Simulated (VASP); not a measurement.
# FeIr6 in VASP: single point with LDA

Aim: the single point of FeIr6 with LDA.

Program: VASP 6.6.1. These are calculated values, not measurements. Logs are shortened: lines on timing, memory, paths and dates and some standing lists are left out, and cuts for length are marked.

## (1) The cell of the first run

The cell holds a slab with vacuum, 7 atoms: a = 2.694 Å, b = 2.694 Å, c = 27.077 Å, α = 90.00°, β = 90.00°, γ = 120.00°.

## (2) Single point, LDA

INCAR

```
SYSTEM = FeIr6
PREC = Accurate
ENCUT = 520
EDIFF = 1E-6
ISMEAR = 0
SIGMA = 0.1
LREAL = .False.
LASPH = .True.
NELM = 120
ALGO = Normal
ISIF = 2
LWAVE = .False.
LCHARG = .True.
LDIPOL = .True.
IDIPOL = 3
DIPOL = 0.5 0.5 0.501
GGA = CA
LELF = .True.
LVHAR = .True.
LVACPOTAV = .True.
NBANDS = 40
GGA_COMPAT = .False.
NELMDL = -8
```

KPOINTS

```
Automatic mesh
0
Gamma
  14 14 1
  0 0 0
```

POSCAR

```
FeIr6
1.0
    2.6937939912      0.0000000029      0.0000000000
   -1.3468969981      2.3328940275      0.0000000000
    0.0000000000      0.0000000000     27.0773679300
Ir Fe
6 1
Direct
    0.0000000000      0.0000000000      0.6660604391
    0.3333333333      0.6666666667      0.5829710146
    0.6666666667      0.3333333333      0.5017896501
    0.0000000000      0.0000000000      0.4202451141
    0.3333333333      0.6666666667      0.3397477000
    0.6666666667      0.3333333333      0.2585184800
    0.6666666667      0.3333333333      0.7363534702
```

Potentials or basis: VASP PAW LDA potentials, release 64 (Ir, Fe).

Run with:

```sh
cat potpaw_LDA.64/Ir/POTCAR potpaw_LDA.64/Fe/POTCAR > POTCAR
mpirun -np 1 vasp_std > vasp.out
```

OUTCAR:

```text
SYSTEM = FeIr6
   PREC = Accurate
   ENCUT = 520
   EDIFF = 1E-6
   ISMEAR = 0
   LREAL = .False.
   LASPH = .True.
   NELM = 120
   ISIF = 2
   GGA = CA
   NELMDL = -8

 ion  position               nearest neighbor table
   1  0.000  0.000  0.666-   7 2.46   7 2.46   7 2.46   2 2.74   2 2.74   2 2.74
   2  0.333  0.667  0.583-   3 2.69   3 2.69   3 2.69   1 2.74   1 2.74   1 2.74
   3  0.667  0.333  0.502-   2 2.69   2 2.69   2 2.69   4 2.70   4 2.70   4 2.70
   4  0.000  0.000  0.420-   5 2.68   5 2.68   5 2.68   3 2.70   3 2.70   3 2.70
   5  0.333  0.667  0.340-   4 2.68   4 2.68   4 2.68   6 2.69   6 2.69   6 2.69
   6  0.667  0.333  0.259-   5 2.69   5 2.69   5 2.69
   7  0.667  0.333  0.736-   1 2.46   1 2.46   1 2.46

  LATTYP: Found a hexagonal cell.
 ALAT       =     2.6937939912
 C/A-ratio  =    10.0517589758

  Lattice vectors:

 A1 = (   2.6937939912,   0.0000000029,   0.0000000000)
 A2 = (  -1.3468969981,   2.3328940275,   0.0000000000)
 A3 = (   0.0000000000,   0.0000000000,  27.0773679300)

Analysis of symmetry for initial positions (statically):
=====================================================================
 Subroutine PRICEL returns:
 Original cell was already a primitive cell.

 Routine SETGRP: Setting up the symmetry group for a
 hexagonal supercell.

 Subroutine GETGRP returns: Found  6 space group operations
 (whereof  6 operations were pure point group operations)
 out of a pool of 24 trial point group operations.

The static configuration has the point symmetry C_3v.

Analysis of symmetry for dynamics (positions and initial velocities):
=====================================================================
 Subroutine PRICEL returns:
 Original cell was already a primitive cell.

 Routine SETGRP: Setting up the symmetry group for a
 hexagonal supercell.

 Subroutine GETGRP returns: Found  6 space group operations
 (whereof  6 operations were pure point group operations)
 out of a pool of 24 trial point group operations.

The dynamic configuration has the point symmetry C_3v.

 Subroutine INISYM returns: Found  6 space group operations
 (whereof  6 operations are pure point group operations),
 and found     1 'primitive' translations

----------------------------------------------------------------------------------------

                                     Primitive cell

  volume of cell :     170.1633

  direct lattice vectors                    reciprocal lattice vectors
     2.693793991  0.000000003  0.000000000     0.371223636  0.214326067  0.000000000
    -1.346896998  2.332894028  0.000000000    -0.000000000  0.428652132  0.000000000
     0.000000000  0.000000000 27.077367930     0.000000000  0.000000000  0.036931211

  length of vectors
     2.693793991  2.693793991 27.077367930     0.428652132  0.428652132  0.036931211

  position of ions in fractional coordinates (direct lattice)
     0.000000000  0.000000000  0.666060439
     0.333333333  0.666666667  0.582971015
     0.666666667  0.333333333  0.501789650
     0.000000000  0.000000000  0.420245114
     0.333333333  0.666666667  0.339747700
     0.666666667  0.333333333  0.258518480
     0.666666667  0.333333333  0.736353470

  ion indices of the primitive-cell ions
   primitive index   ion index
                 1           1
                 2           2
                 3           3
                 4           4
                 5           5
                 6           6
                 7           7

----------------------------------------------------------------------------------------

 KPOINTS: Automatic mesh

Automatic generation of k-mesh.
 Grid dimensions read from file:
 generate k-points for:   14   14    1

 Generating k-lattice:

  Cartesian coordinates                     Fractional coordinates (reciprocal lattice)
     0.026515974  0.015309005  0.000000000     0.071428571 -0.000000000  0.000000000
    -0.000000000  0.030618009  0.000000000     0.000000000  0.071428571  0.000000000
     0.000000000  0.000000000  0.036931211     0.000000000  0.000000000  1.000000000

  Length of vectors
     0.030618009  0.030618009  0.036931211

  Shift w.r.t. Gamma in fractional coordinates (k-lattice)
     0.000000000  0.000000000  0.000000000

 Subroutine IBZKPT returns following result:
 ===========================================

 Found     24 irreducible k-points:

 Following reciprocal coordinates:
            Coordinates               Weight
  0.000000  0.000000  0.000000      1.000000
  0.071429 -0.000000  0.000000      6.000000
  0.142857 -0.000000  0.000000      6.000000
  0.214286  0.000000  0.000000      6.000000
  0.285714  0.000000  0.000000      6.000000
  0.357143  0.000000  0.000000      6.000000
[... 16 lines left out ...]
  0.285714  0.285714  0.000000      6.000000
  0.357143  0.285714  0.000000      6.000000
   k-points           NKPTS =     24   k-points in BZ     NKDIM =     24   number of bands    NBANDS=     40
   number of dos      NEDOS =    301   number of ions     NIONS =      7
   total plane-waves  NPLWV =  84000
   dimension x,y,z NGX =    20 NGY =   20 NGZ =  210
   dimension x,y,z NGXF=    40 NGYF=   40 NGZF=  420
   ions per type =               6   1
   NGX,Y,Z   is equivalent  to a cutoff of  12.34, 12.34, 12.89 a.u.
   NGXF,Y,Z  is equivalent  to a cutoff of  24.69, 24.69, 25.79 a.u.
 SYSTEM =  FeIr6
   PREC   = accura    normal or accurate (medium, high low for compatibility)
   ISTART =      0    job   : 0-new  1-cont  2-samecut
   ICHARG =      2    charge: 1-file 2-atom 10-const
   ISPIN  =      1    spin polarized calculation?
   LNONCOLLINEAR =      F non collinear calculations
   LSORBIT =      F    spin-orbit coupling
   LASPH  =      T    aspherical Exc in radial PAW
   ENCUT  =  520.0 eV  38.22 Ry    6.18 a.u.   5.01  5.01 50.35*2*pi/ulx,y,z
   NELM   =    120;   NELMIN=  2; NELMDL= -8     # of ELM steps
   EDIFF  = 0.1E-05   stopping-criterion for ELM
   LREAL  =      F    real-space projection
   EDIFFG = 0.1E-04   stopping-criterion for IOM
   NSW    =      0    number of steps for IOM
   IBRION =     -1    ionic relax: 0-MD 1-quasi-New 2-CG
   NFREE  =      0    steps in history (QN), initial steepest desc. (CG)
   ISIF   =      2    stress and relaxation
   ISYM   =      2    0-nonsym 1-usesym 2-fastsym
   POTIM  = 0.5000    time-step for ionic-motion
   TEBEG  =    0.0;   TEEND  =   0.0 temperature during run
   PSTRESS=    0.0 pullay stress
   NELECT =      62.0000    total number of electrons
   NUPDOWN=      -1.0000    fix difference up-down
   EMIN   =  10.00;   EMAX   =-10.00  energy-range for DOS
   EFERMI =   0.00;   METHOD = LEGACY
   ISMEAR =     0;   SIGMA  =   0.10  broadening in eV -4-tet -1-fermi 0-gaus
   EFERMI_NEDOS =   21; number of points for ismear=-14 and -15
   IALGO  =     38    algorithm
   IMIX   =      4    mixing-type and parameters
     AMIX     =   0.40;   BMIX     =  1.00
     AMIX_MAG =   1.60;   BMIX_MAG =  1.00
  volume/ion in A,a.u.               =      24.31       164.05
  Fermi-wavevector in a.u.,A,eV,Ry     =   1.169275  2.209610 18.601950  1.367205
  Thomas-Fermi vector in A             =   2.305750
   LORBIT       =      0    0 simple, 1 ext, 2 COOP (PROOUT), +10 PAW based schemes
   GGA     = CA    functional components
   LHFCALC =     F    Hartree Fock is set to
   AEXX    =    0.0000 exact exchange contribution
   IVDW    =     0    specifies the selected vdW correction
   LEPSILON=     F    determine dielectric tensor
   LRPA    =     F    only Hartree local field effects (RPA)
 non-spin polarized calculation
 Gauss-broadening in eV      SIGMA  =   0.10
  energy-cutoff  :      520.00
  volume of cell :      170.16
 maximum number of plane-waves:      4647
 NGX is ok and might be reduce to    20
   NGX =  9   NGY =  9   NGZ =101

 dipolmoment           0.000000      0.000000      0.001196 electrons x Angstroem

 number of electron      62.0000000 magnetization

 dipolmoment           0.000000      0.000000     -0.023015 electrons x Angstroem

 Free energy of the ion-electron system (eV)
  ---------------------------------------------------
  ext. energy  EPLUGINS =         0.00000000
  ---------------------------------------------------
  free energy    TOTEN  =       -68.53458082 eV

  energy without entropy =      -68.49509044  energy(sigma->0) =      -68.51483563

 E-fermi :   3.1202     XC(G=0):  -8.6281

 val. band max:        3.0985987749   @ k =   0.3571   0.1429   0.0000
 cond. band min:       3.1423847387   @ k =   0.2143   0.0000   0.0000
 fundamental gap:      0.0437859638
 Fermi energy:         3.1202096145

 k-point     1 :       0.0000    0.0000    0.0000
  band No.  band energies     occupation
      1      -7.9054      2.00000
      2      -7.2201      2.00000
      3      -6.2987      2.00000
      4      -5.4935      2.00000
      5      -5.1520      2.00000
      6      -4.8435      2.00000
[... 32 lines left out ...]
     39       3.5642      0.00000
     40       3.7662      0.00000

 k-point     2 :       0.0714   -0.0000    0.0000
  band No.  band energies     occupation
      1      -7.7011      2.00000
      2      -7.0206      2.00000
      3      -6.1002      2.00000
      4      -5.2901      2.00000
      5      -4.9536      2.00000
      6      -4.6415      2.00000
[... 32 lines left out ...]
     39       3.7238      0.00000
     40       3.7829      0.00000

 k-point     3 :       0.1429   -0.0000    0.0000
  band No.  band energies     occupation
      1      -7.1202      2.00000
      2      -6.4626      2.00000
      3      -5.5583      2.00000
      4      -4.7438      2.00000
      5      -4.4167      2.00000
      6      -4.0969      2.00000
[... 853 lines left out ...]
  band No.  band energies     occupation
      1      -3.6278      2.00000
      2      -3.6137      2.00000
      3      -3.2506      2.00000
      4      -3.1656      2.00000
      5      -2.9940      2.00000
      6      -2.5584      2.00000
[... 32 lines left out ...]
     39       8.7833      0.00000
     40       9.4835      0.00000

 k-point    24 :       0.3571    0.2857    0.0000
  band No.  band energies     occupation
      1      -3.6047      2.00000
      2      -3.3393      2.00000
      3      -3.2079      2.00000
      4      -3.0815      2.00000
      5      -2.8681      2.00000
      6      -2.6878      2.00000
[... 32 lines left out ...]
     39       8.7533      0.00000
     40       9.3124      0.00000

------------------------ aborting loop because EDIFF is reached ----------------------------------------

  FORCE on cell =-STRESS in cart. coord.  units (eV):
  Direction    XX          YY          ZZ          XY          YZ          ZX
  --------------------------------------------------------------------------------------
  -------------------------------------------------------------------------------------
  Total       -5.4843289     -5.4843289      0.2066928     -0.0000000      0.0000000     -0.0000000
  in kB      -51.6378599    -51.6378599      1.9461217     -0.0000000      0.0000000     -0.0000000
  external PRESSURE =     -33.7765327 kB  Pullay stress =       0.0000000 kB

 VOLUME and BASIS-vectors are now :
 -----------------------------------------------------------------------------
  energy-cutoff  :      520.00
  volume of cell :      170.16
      direct lattice vectors                 reciprocal lattice vectors
     2.693793991  0.000000003  0.000000000     0.371223636  0.214326067  0.000000000
    -1.346896998  2.332894028  0.000000000    -0.000000000  0.428652132  0.000000000
     0.000000000  0.000000000 27.077367930     0.000000000  0.000000000  0.036931211

 POSITION                                       TOTAL-FORCE (eV/Angst)
 -----------------------------------------------------------------------------------
      0.00000      0.00000     18.03516        -0.000000      0.000000      0.033865
     -0.00000      1.55526     15.78532        -0.000000      0.000000      0.016822
      1.34690      0.77763     13.58714        -0.000000      0.000000     -0.000155
      0.00000      0.00000     11.37913         0.000000      0.000000      0.010448
     -0.00000      1.55526      9.19947         0.000000      0.000000     -0.452622
      1.34690      0.77763      7.00000        -0.000000      0.000000      0.339149
      1.34690      0.77763     19.93851        -0.000000     -0.000000      0.052492
 -----------------------------------------------------------------------------------
    total drift:                                0.000000     -0.000000      0.003077

  FREE ENERGIE OF THE ION-ELECTRON SYSTEM (eV)
  ---------------------------------------------------
  free  energy   TOTEN  =       -68.5345808198 eV

  energy  without entropy=      -68.4950904355  energy(sigma->0) =      -68.51483563

 vacuum level on the upper side and lower side of the slab         8.347         9.008
```

Wall time 32 min (1 thread of AMD EPYC, shared host); peak memory 0.29 GiB.

What came out:

| Property | Result |
| --- | --- |
| Free energy | -68.5346 eV |
| Largest force | 0.453 eV/Å |
| Band gap on the k mesh | zero (bands 31 and 32 overlap by 1.99 eV) |

Forces in eV/Å, atoms in the order of the input:
```
Ir   0.000  0.000  0.034
Ir   0.000  0.000  0.017
Ir   0.000  0.000  0.000
Ir   0.000  0.000  0.010
Ir   0.000  0.000 -0.453
Ir   0.000  0.000  0.339
Fe   0.000  0.000  0.052
```

Levels at points of the mesh, in eV from the Fermi level:
```csv
k point,band 26,band 27,band 28,band 29,band 30,band 31,band 32,band 33,band 34,band 35
"(0.00, 0.00, 0.00)",-1.91,-1.29,-1.23,-1.23,-1.16,-1.16,-0.68,-0.68,-0.42,-0.42
"(0.50, 0.00, 0.00)",0.44,0.51,0.55,0.87,0.93,1.02,1.12,1.19,1.30,1.50
```

Caveat: spin-orbit coupling is left out, which moves the levels of the heavy elements; the run has no spin polarisation.
